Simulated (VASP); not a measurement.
Bi2W (fluorite type): electric field gradients with PBE

Bi2W (fluorite type):

```
W Bi
1.0
     0.00000    3.44447    3.44447
     3.44447    0.00000    3.44447
     3.44447    3.44447    0.00000
W Bi
1 2
Direct
  0.00000 0.00000 0.00000
  0.25000 0.25000 0.25000
  0.75000 0.75000 0.75000
```

```yaml
Program: VASP 6.6.1
Task: electric field gradients
Functional: PBE
Potentials_or_basis: VASP PAW PBE potentials, release 64 (W_sv, Bi_d)
Cutoff: 520 eV
k_mesh: 10 × 10 × 10
Occupations: fermi-dirac, width 0.08 eV
Spin: no spin polarisation
Dipole_correction: no
Further_INCAR_settings: ALGO = Normal; EDIFF = 1e-08; NBANDS = 29
```

| Property | Result |
| --- | --- |
| Pressure | 0.0 GPa |
| Band gap on the k mesh | zero (bands 22 and 23 overlap by 1.96 eV) |
| Largest electric field gradient by atom | under 0.05 V/Å² on every atom |

Levels at points of the mesh, in eV from the Fermi level:
| k point | band 18 | band 19 | band 20 | band 21 | band 22 | band 23 | band 24 | band 25 | band 26 | band 27 |
| --- | --- | --- | --- | --- | --- | --- | --- | --- | --- | --- |
| (0.00, 0.00, 0.00) | -3.69 | -3.69 | -0.29 | -0.29 | 1.81 | 1.81 | 1.81 | 3.48 | 4.03 | 4.03 |
| (0.50, 0.00, 0.00) | -2.89 | -2.85 | -1.04 | -1.02 | -1.02 | -0.15 | -0.15 | 1.56 | 4.21 | 4.21 |
| (0.50, 0.50, 0.00) | -3.34 | -3.34 | -0.94 | -0.94 | -0.79 | -0.04 | 1.52 | 3.99 | 4.78 | 5.66 |

Run time: 63 s on 1 thread of Intel Xeon 8481C, with other jobs on the host, peak memory 0.27 GiB.

Caveat: spin-orbit coupling is left out, which moves the levels of the heavy elements.
